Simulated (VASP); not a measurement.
## BaTiO3: single point with LDA

BaTiO3:

```
Ba O Ti
1.0
     3.93512    0.00000    0.00000
     0.00000    3.93512    0.00000
     0.00000    0.00000    3.93512
Ba O Ti
1 3 1
Direct
  0.00000 0.00000 0.00000
  0.50000 0.50000 0.00000
  0.00000 0.50000 0.50000
  0.50000 0.00000 0.50000
  0.50000 0.50000 0.50000
```

```json
{
  "Program": "VASP 6.6.1",
  "Task": "single point",
  "Functional": "LDA",
  "Potentials or basis": "VASP PAW LDA potentials, release 64 (Ba_sv, O, Ti_sv)",
  "Cutoff": "600 eV",
  "k mesh": "8 × 8 × 8",
  "Occupations": "gaussian, width 0.02 eV",
  "Spin": "no spin polarisation",
  "Dipole correction": "no",
  "Further INCAR settings": "ALGO = Normal; EDIFF = 1e-06; NBANDS = 28"
}
```

```json
{"Pressure": "2.3 GPa", "Band gap on the k mesh": "1.75 eV (least direct gap 1.84 eV)"}
```

Levels at points of the mesh, in eV from the valence-band top:
```csv
k point,band 18,band 19,band 20,band 21,band 22,band 23
"(0.00, 0.00, 0.00)",-0.09,-0.09,-0.09,1.75,1.75,1.75
"(0.50, 0.00, 0.00)",-1.92,-0.72,-0.72,1.94,3.72,3.72
"(0.50, 0.50, 0.00)",-0.83,-0.83,-0.10,3.73,3.73,4.16
"(0.50, 0.50, 0.50)",0.00,0.00,0.00,4.47,4.47,4.47
```

Run time: 76 s on 1 thread of Intel Xeon 8481C, on a shared host, peak memory 0.21 GiB.

Caveat: spin-orbit coupling is left out, which moves the levels of the heavy elements. A k mesh can miss the band edges.
